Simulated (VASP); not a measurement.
Write the native input for VASP 6.6.1 that does the following.

```
Task                               : single point
Functional                         : HSE06
Potentials or basis                : VASP PAW PBE potentials, release 64 (B, N)
Cutoff                             : 520 eV
k mesh                             : 8 × 8 × 8
Occupations                        : gaussian, width 0.01 eV
Spin                               : no spin polarisation
Dipole correction                  : no
Grid for exact exchange (PRECFOCK) : Normal
Further INCAR settings             : ALGO = Normal; EDIFF = 1e-06; NBANDS = 11
Share of exact exchange            : 0.25
Screening parameter                : 0.2079 1/Å
```

BN:

```
CELL_PARAMETERS angstrom
0.00000 1.74583 1.74583
1.74583 0.00000 1.74583
1.74583 1.74583 0.00000
ATOMIC_POSITIONS crystal
B 0.00000 0.00000 0.00000
N 0.50000 0.50000 0.50000
```

The input as run:

POSCAR

```
BN
1.0
    0.0000000000      1.7458259515      1.7458259515
    1.7458259515      0.0000000000      1.7458259515
    1.7458259515      1.7458259515      0.0000000000
B N
1 1
Direct
    0.0000000000      0.0000000000      0.0000000000
    0.5000000000      0.5000000000      0.5000000000
```

INCAR.step1

```
SYSTEM = BN
PREC     = Accurate       ! precision mode
ENCUT    = 520            ! plane-wave cutoff, eV
EDIFF    = 1E-5           ! SCF threshold, eV
ISMEAR   = 0              ! smearing method
SIGMA    = 0.01           ! smearing width, eV
LREAL    = .False.        ! projectors in reciprocal space
LASPH    = .True.         ! aspherical terms in the spheres
NELM     = 100            ! most SCF steps
ALGO     = Normal         ! electronic algorithm
ISIF     = 2              ! what is computed and relaxed
LWAVE    = .True.         ! write WAVECAR
LCHARG   = .False.        ! write CHGCAR
GGA      = PE             ! functional
NBANDS   = 11             ! bands
```

INCAR.step2

```
SYSTEM = BN
PREC     = Accurate       ! precision mode
ENCUT    = 520            ! plane-wave cutoff, eV
EDIFF    = 1E-6           ! SCF threshold, eV
ISMEAR   = 0              ! smearing method
SIGMA    = 0.01           ! smearing width, eV
LREAL    = .False.        ! projectors in reciprocal space
LASPH    = .True.         ! aspherical terms in the spheres
NELM     = 100            ! most SCF steps
ALGO     = Normal         ! electronic algorithm
ISIF     = 2              ! what is computed and relaxed
LWAVE    = .False.        ! write WAVECAR
LCHARG   = .False.        ! write CHGCAR
GGA      = PE             ! functional
LHFCALC  = .True.         ! exact exchange
HFSCREEN = 0.2079         ! screening, 1/A
PRECFOCK = Normal       
ISTART   = 1            
NBANDS   = 11             ! bands
```

KPOINTS

```
Automatic mesh
0
Gamma
  8 8 8
  0 0 0
```

Potentials or basis: VASP PAW PBE potentials, release 64 (B, N).

Launch:

```console
$ cat potpaw_PBE.64/B/POTCAR potpaw_PBE.64/N/POTCAR > POTCAR
$ cp INCAR.step1 INCAR
$ mpirun -np 1 vasp_std > vasp.out
$ cp INCAR.step2 INCAR
$ mpirun -np 1 vasp_std > vasp.out
```

Results of the run:

* Pressure: -8.1 GPa
* Band gap on the k mesh: 2.32 eV (least direct gap 7.24 eV)

Caveat: the cell stands under tension; the structure was generated, so it needn't be the stable form of BN; the PAW data sets were made with another functional, which shifts forces and pressure a little.

Run time: 10 min on 1 thread of Intel(R) Xeon(R) Platinum 8259CL CPU @ 2.50GHz (Skylake/Cascade Lake) (shared host), peak memory 0.22 GiB.
